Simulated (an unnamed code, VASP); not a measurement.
RbOs2 in VASP and in the unnamed code

```xyz
3
Lattice="4.0475 0.0000 0.0000 -2.0237 3.5052 0.0000 0.0000 0.0000 5.9913" Properties=species:S:1:pos:R:3 pbc="T T T"
Rb    0.0000    0.0000    0.0000
Os    2.0237    1.1684    3.1961
Os    0.0000    2.3368    2.7951
```

Alike in both runs: task single point; functional PBE; k mesh 12 × 12 × 8; occupations gaussian, width 0.1 eV; no spin polarisation.

|  | VASP | unnamed code |
| --- | --- | --- |
| version | VASP 6.6.1 | unnamed code |
| potentials or method | VASP PAW PBE potentials, release 64 (Rb_sv, Os) | scalar-relativistic, plane waves, PAW |
| plane-wave cutoff (eV) | 520 | 420 |
| valence electrons in the cell | 25 | 41 |

|  | VASP | unnamed code | unnamed code less VASP |
| --- | --- | --- | --- |
| gap on the k mesh at the Fermi level (eV) | none | none | - |
| pressure (GPa) | -0.5 | 0.0 | +0.53 |
| traceless stress, the component that is largest in VASP (GPa) | 0.42 | -0.02 | -0.441 |
| rms of the force components (eV/Å) | 0.017 | 0.001 | -0.0163 |

Atom by atom the forces differ by 0.016 eV/Å (rms over components). A gap of «none» marks a metal or a gap that the smearing closes. VASP's potentials hold 25 valence electrons a cell and the unnamed code's 41, so a difference there can come from the potentials and not from the codes.

Spin-orbit coupling is off throughout.

How long it took:

- unnamed code: 74 s of wall time on 1 thread of an Arm Neoverse V1, started by `dft run input.yaml --threads 1 --pin off --max-ram 2048MiB --backend cpu --events-out ev --progress --plain --runs-dir out`.

Each time is that of a single run on a host shared with other jobs, which can slow it. A time includes anything else that the run computed. The unnamed code was a development build. These times show the scale of the cost.
